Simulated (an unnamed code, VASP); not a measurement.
## One calculation of Sb, two programs

```
Sb
1.0
    -1.44488    1.44488    1.44488
     1.44488   -1.44488    1.44488
     1.44488    1.44488   -1.44488
Sb
1
Direct
  0.00000 0.00000 0.00000
```

Alike in both runs: task relaxation of cell and atoms; functional PBE; k mesh 10 × 10 × 10; occupations gaussian, width 0.1 eV; no spin polarisation.

```csv
,VASP,unnamed code
version,VASP 6.6.1,unnamed code
potentials or method,"VASP PAW PBE potentials, release 64 (Sb), cutoff 500 eV","scalar-relativistic, plane waves, PAW"
valence electrons in the cell,5,15
```

The unnamed code gave:

| Item | Value |
| --- | --- |
| gap on the k mesh at the Fermi level, each at its own relaxed structure (eV) | none |
| relaxed volume (Å³/atom) | 27.34 |
| relaxed cell length with the largest relative difference (Å) | 3.287 |

Question: Estimate VASP's values.

Answer: gap on the k mesh at the Fermi level, each at its own relaxed structure (eV): none; relaxed volume (Å³/atom): 27.40; relaxed cell length with the largest relative difference (Å): 3.289.

A gap of «none» marks a metal or a gap that the smearing closes. VASP's potentials hold 5 valence electrons a cell and the unnamed code's 15, so a difference there can come from the potentials and not from the codes.

Neither program's run includes spin-orbit coupling. Noted on VASP's run: the volume moved by over 15 %.

Time and hardware:

|  | VASP | unnamed code |
| --- | --- | --- |
| wall time | not given | 11 s |
| run on | 1 core | 1 thread |
| processor | Intel Xeon 6975P-C | Arm Neoverse V1 |
| launch command | `mpirun -np 1 vasp_std > vasp.out` | `dft run input.yaml --threads 1 --pin off --max-ram 2560MiB --backend cpu --events-out ev --progress --plain --runs-dir out` |

Each time is that of a single run on a shared host, so it is rough. The unnamed code's time covers its whole relaxation, of 13 steps. The unnamed code was a development build.
